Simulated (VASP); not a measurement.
# Al12HO in VASP: further runs, part 2 of 2

VASP 6.6.1. Earlier steps stand in the parts before.

### Step 3. Single point, PBE, collinear spin, ferromagnetic start

Input file INCAR:

```
PREC     = Accurate       # precision mode
ENCUT    = 520            # plane-wave cutoff, eV
EDIFF    = 1E-6           # SCF threshold, eV
ISMEAR   = 0              # smearing method
SIGMA    = 0.1            # smearing width, eV
LREAL    = False          # projectors in reciprocal space
LASPH    = True           # aspherical terms in the spheres
NELM     = 150            # most SCF steps
ALGO     = Normal         # electronic algorithm
ISIF     = 2              # what is computed and relaxed
LWAVE    = False          # write WAVECAR
LCHARG   = False          # write CHGCAR
ISPIN    = 2              # spin polarisation
MAGMOM   = 0 0 0 0 0 0 0 0 0 0 0 0 1 0 # initial moments
LORBIT   = 11             # projections on sites
LDIPOL   = True         
IDIPOL   = 3            
DIPOL    = 0.5 0.5 0.294
GGA      = PE             # functional
NBANDS   = 38             # bands
```

Input file KPOINTS:

```
Automatic mesh
0
Gamma
  5 5 1
```

Input file POSCAR:

```
Al12HO
1.0
    5.7143028096      0.0000000000      0.0000000000
    0.0000000000      5.7143028096      0.0000000000
    0.0000000000      0.0000000000     22.1750227687
Al O H
12 1 1
Direct
    0.2500000000      0.2500000000      0.1803831293
    0.2500000000      0.7500000000      0.1803831293
    0.7500000000      0.2500000000      0.1803831293
    0.7500000000      0.7500000000      0.1803831293
    0.0000000000      0.0000000000      0.2744094920
    0.0000000000      0.5000000000      0.2744094920
    0.5000000000      0.0000000000      0.2744094920
    0.5000000000      0.5000000000      0.2744094920
    0.2500000000      0.2500000000      0.3686590473
    0.2500000000      0.7500000000      0.3686590473
    0.7500000000      0.2500000000      0.3686590473
    0.7500000000      0.7500000000      0.3686590473
    0.5000000000      0.5000000000      0.3934617276
    0.5874997382      0.5874997382      0.4253492611
```

Potentials or basis: VASP PAW PBE potentials, release 64 (Al, O, H).

Started as:

```console
cat potpaw_PBE.64/Al/POTCAR potpaw_PBE.64/O/POTCAR potpaw_PBE.64/H/POTCAR > POTCAR
mpirun -np 1 vasp_std > vasp.out
```

OUTCAR:

```text
PREC = Accurate
   ENCUT = 520
   EDIFF = 1E-6
   ISMEAR = 0
   LREAL = False
   LASPH = True
   NELM = 150
   ISIF = 2
   ISPIN = 2
   LORBIT = 11
   GGA = PE

 ion  position               nearest neighbor table
   1  0.250  0.250  0.180-   2 2.86   3 2.86   2 2.86   3 2.86   7 2.90   8 2.90   5 2.90   6 2.90

   2  0.250  0.750  0.180-   1 2.86   4 2.86   1 2.86   4 2.86   7 2.90   8 2.90   5 2.90   6 2.90

   3  0.750  0.250  0.180-   1 2.86   4 2.86   4 2.86   1 2.86   7 2.90   8 2.90   5 2.90   6 2.90

   4  0.750  0.750  0.180-   2 2.86   3 2.86   3 2.86   2 2.86   7 2.90   8 2.90   5 2.90   6 2.90

   5  0.000  0.000  0.274-   6 2.86   7 2.86   6 2.86   7 2.86   1 2.90   2 2.90   3 2.90   4 2.90
                            11 2.91  12 2.91   9 2.91  10 2.91
   6  0.000  0.500  0.274-   5 2.86   8 2.86   5 2.86   8 2.86   1 2.90   2 2.90   3 2.90   4 2.90
                            11 2.91  12 2.91   9 2.91  10 2.91
   7  0.500  0.000  0.274-   5 2.86   8 2.86   8 2.86   5 2.86   1 2.90   2 2.90   3 2.90   4 2.90
                            11 2.91  12 2.91   9 2.91  10 2.91
   8  0.500  0.500  0.274-  13 2.64   7 2.86   6 2.86   7 2.86   6 2.86   2 2.90   3 2.90   4 2.90
                             1 2.90  12 2.91   9 2.91  10 2.91  11 2.91
   9  0.250  0.250  0.369-  13 2.09  11 2.86  10 2.86  10 2.86  11 2.86   6 2.91   7 2.91   8 2.91
                             5 2.91
  10  0.250  0.750  0.369-  13 2.09  12 2.86   9 2.86   9 2.86  12 2.86   6 2.91   7 2.91   8 2.91
                             5 2.91
  11  0.750  0.250  0.369-  13 2.09  12 2.86   9 2.86  12 2.86   9 2.86   6 2.91   7 2.91   8 2.91
                             5 2.91
  12  0.750  0.750  0.369-  14 1.82  13 2.09  10 2.86  11 2.86  11 2.86  10 2.86   7 2.91   8 2.91
                             5 2.91   6 2.91
  13  0.500  0.500  0.393-  14 1.00  10 2.09  11 2.09  12 2.09   9 2.09   8 2.64
  14  0.587  0.587  0.425-  13 1.00  12 1.82

  LATTYP: Found a simple tetragonal cell.
 ALAT       =     5.7143028096
 C/A-ratio  =     3.8806173750

  Lattice vectors:

 A1 = (   5.7143028096,   0.0000000000,   0.0000000000)
 A2 = (   0.0000000000,   5.7143028096,   0.0000000000)
 A3 = (   0.0000000000,   0.0000000000,  22.1750227687)

Analysis of symmetry for initial positions (statically):
=====================================================================
 Subroutine PRICEL returns:
 Original cell was already a primitive cell.

 Routine SETGRP: Setting up the symmetry group for a
 simple tetragonal supercell.

 Subroutine GETGRP returns: Found  2 space group operations
 (whereof  2 operations were pure point group operations)
 out of a pool of 16 trial point group operations.

The static configuration has the point symmetry C_1h.

Analysis of symmetry for dynamics (positions and initial velocities):
=====================================================================
 Subroutine PRICEL returns:
 Original cell was already a primitive cell.

 Routine SETGRP: Setting up the symmetry group for a
 simple tetragonal supercell.

 Subroutine GETGRP returns: Found  2 space group operations
 (whereof  2 operations were pure point group operations)
 out of a pool of 16 trial point group operations.

The dynamic configuration has the point symmetry C_1h.

Analysis of structural, dynamic, and magnetic symmetry:
=====================================================================
 Subroutine PRICEL returns:
 Original cell was already a primitive cell.

[... 159 lines left out ...]
 Free energy of the ion-electron system (eV)
  ---------------------------------------------------
  ext. energy  EPLUGINS =         0.00000000
  ---------------------------------------------------
  free energy    TOTEN  =       -50.37284565 eV

  energy without entropy =      -50.33005832  energy(sigma->0) =      -50.35145199

 E-fermi :  -0.5495     XC(G=0):  -3.8400

 val. band max:       -0.5746381195   @ k =   0.4000   0.0000   0.0000
 cond. band min:      -0.5476815528   @ k =   0.4000   0.2000   0.0000
 fundamental gap:      0.0269565667
 Fermi energy:        -0.5495252970

 spin component 1

 k-point     1 :       0.0000    0.0000    0.0000
  band No.  band energies     occupation
      1     -23.7210      1.00000
      2     -11.8531      1.00000
      3     -10.5847      1.00000
      4      -9.1565      1.00000
      5      -8.7583      1.00000
      6      -7.9504      1.00000
[... 313 lines left out ...]
     32       2.3603      0.00000
     33       2.4622      0.00000
 Fermi energy:        -0.5495252970

 spin component 2

 k-point     1 :       0.0000    0.0000    0.0000
  band No.  band energies     occupation
      1     -23.7210      1.00000
      2     -11.8531      1.00000
      3     -10.5847      1.00000
      4      -9.1565      1.00000
      5      -8.7583      1.00000
      6      -7.9504      1.00000
[... 313 lines left out ...]
     32       2.3603      0.00000
     33       2.4622      0.00000
 [bands above 33 left out]

------------------------ aborting loop because EDIFF is reached ----------------------------------------

 vacuum level on the upper side and lower side of the slab       (xc-potential included)        -0.284         0.284

  FORCE on cell =-STRESS in cart. coord.  units (eV):
  Direction    XX          YY          ZZ          XY          YZ          ZX
  --------------------------------------------------------------------------------------
  -------------------------------------------------------------------------------------
  Total       -3.1366675     -3.1366675      4.7615247      1.2272591     -0.3927082     -0.3927085
  in kB       -6.9404637     -6.9404637     10.5357643      2.7155404     -0.8689404     -0.8689411
  external PRESSURE =      -1.1150544 kB  Pullay stress =       0.0000000 kB

 VOLUME and BASIS-vectors are now :
 -----------------------------------------------------------------------------
  energy-cutoff  :      520.00
  volume of cell :      724.09
      direct lattice vectors                 reciprocal lattice vectors
     5.714302810  0.000000000  0.000000000     0.174999476  0.000000000  0.000000000
     0.000000000  5.714302810  0.000000000     0.000000000  0.174999476  0.000000000
     0.000000000  0.000000000 22.175022769     0.000000000  0.000000000  0.045095782

 POSITION                                       TOTAL-FORCE (eV/Angst)
 -----------------------------------------------------------------------------------
      1.42858      1.42858      4.00000        -0.049729     -0.049729      0.013292
      1.42858      4.28573      4.00000        -0.123336      0.038955      0.007562
      4.28573      1.42858      4.00000         0.038955     -0.123336      0.007562
      4.28573      4.28573      4.00000         0.094361      0.094361     -0.017910
      0.00000      0.00000      6.08504        -0.021254     -0.021254     -0.275401
      0.00000      2.85715      6.08504         0.006539      0.027513      0.235825
      2.85715      0.00000      6.08504         0.027513      0.006539      0.235825
      2.85715      2.85715      6.08504        -0.029426     -0.029426     -0.807773
      1.42858      1.42858      8.17502        -0.949303     -0.949303     -0.410861
      1.42858      4.28573      8.17502        -0.870453      0.798364     -0.565352
      4.28573      1.42858      8.17502         0.798364     -0.870453     -0.565352
      4.28573      4.28573      8.17502         1.739716      1.739716     -1.518325
      2.85715      2.85715      8.72502        -0.339442     -0.339442      1.449114
      3.35715      3.35715      9.43213        -0.322506     -0.322506      2.211793
 -----------------------------------------------------------------------------------
    total drift:                                0.000033      0.000033      0.000349

  FREE ENERGIE OF THE ION-ELECTRON SYSTEM (eV)
  ---------------------------------------------------
  free  energy   TOTEN  =       -50.3728456509 eV

  energy  without entropy=      -50.3300583247  energy(sigma->0) =      -50.35145199

 vacuum level on the upper side and lower side of the slab         3.245         3.825

 total charge

# of ion       s       p       d       tot
------------------------------------------
    1        0.474   0.285   0.000   0.759
    2        0.474   0.284   0.000   0.759
    3        0.474   0.284   0.000   0.759
    4        0.474   0.285   0.000   0.759
    5        0.436   0.334   0.000   0.770
    6        0.426   0.330   0.000   0.756
    7        0.426   0.330   0.000   0.756
    8        0.444   0.327   0.000   0.771
    9        0.463   0.282   0.000   0.745
   10        0.461   0.286   0.000   0.747
   11        0.461   0.286   0.000   0.747
   12        0.468   0.305   0.000   0.773
   13        1.614   3.535   0.000   5.149
   14        0.589   0.124   0.000   0.713
--------------------------------------------------
tot          7.683   7.280   0.000  14.962

 magnetization (x)

# of ion       s       p       d       tot
------------------------------------------
    1        0.000   0.000   0.000   0.000
    2        0.000   0.000   0.000   0.000
    3        0.000   0.000   0.000   0.000
    4        0.000   0.000   0.000   0.000
    5       -0.000   0.000   0.000   0.000
    6       -0.000   0.000   0.000  -0.000
    7       -0.000   0.000   0.000  -0.000
    8       -0.000  -0.000   0.000  -0.000
    9        0.000   0.000   0.000   0.000
   10        0.000   0.000   0.000   0.000
   11        0.000   0.000   0.000   0.000
   12        0.000   0.000   0.000   0.000
   13        0.000   0.000   0.000   0.000
   14       -0.000   0.000   0.000  -0.000
--------------------------------------------------
tot          0.000   0.000   0.000   0.000
```

It took 28 min on 1 thread of Intel Xeon 6975P-C (Granite Rapids), shared host; peak memory 1.1 GiB.

What came out:

```yaml
Free_energy: -50.3728 eV
Largest_force: 2.891 eV/Å
Net_moment: 0.00 μB per cell
Valence_electrons_inside_the_program's_atomic_spheres: Al 0.76, 0.77, 0.74, 0.75 (each value once); O 5.15; H 0.71
```

Forces in eV/Å, atoms in the order of the input:
```
Al  -0.050 -0.050  0.013
Al  -0.123  0.039  0.008
Al   0.039 -0.123  0.008
Al   0.094  0.094 -0.018
Al  -0.021 -0.021 -0.275
Al   0.007  0.028  0.236
Al   0.028  0.007  0.236
Al  -0.029 -0.029 -0.808
Al  -0.949 -0.949 -0.411
Al  -0.870  0.798 -0.565
Al   0.798 -0.870 -0.565
Al   1.740  1.740 -1.518
O   -0.339 -0.339  1.449
H   -0.323 -0.323  2.212
```

Levels at points of the mesh, in eV from the Fermi level:
Spin up:
| k point | band 18 | band 19 | band 20 | band 21 | band 22 | band 23 | band 24 | band 25 | band 26 | band 27 |
| --- | --- | --- | --- | --- | --- | --- | --- | --- | --- | --- |
| (0.00, 0.00, 0.00) | -1.80 | -0.91 | -0.70 | -0.65 | -0.38 | -0.32 | 0.44 | 0.54 | 0.56 | 0.98 |
Spin down:
```csv
k point,band 20,band 21,band 22,band 23,band 24,band 25
"(0.00, 0.00, 0.00)",-0.70,-0.65,-0.38,-0.32,0.44,0.54
```
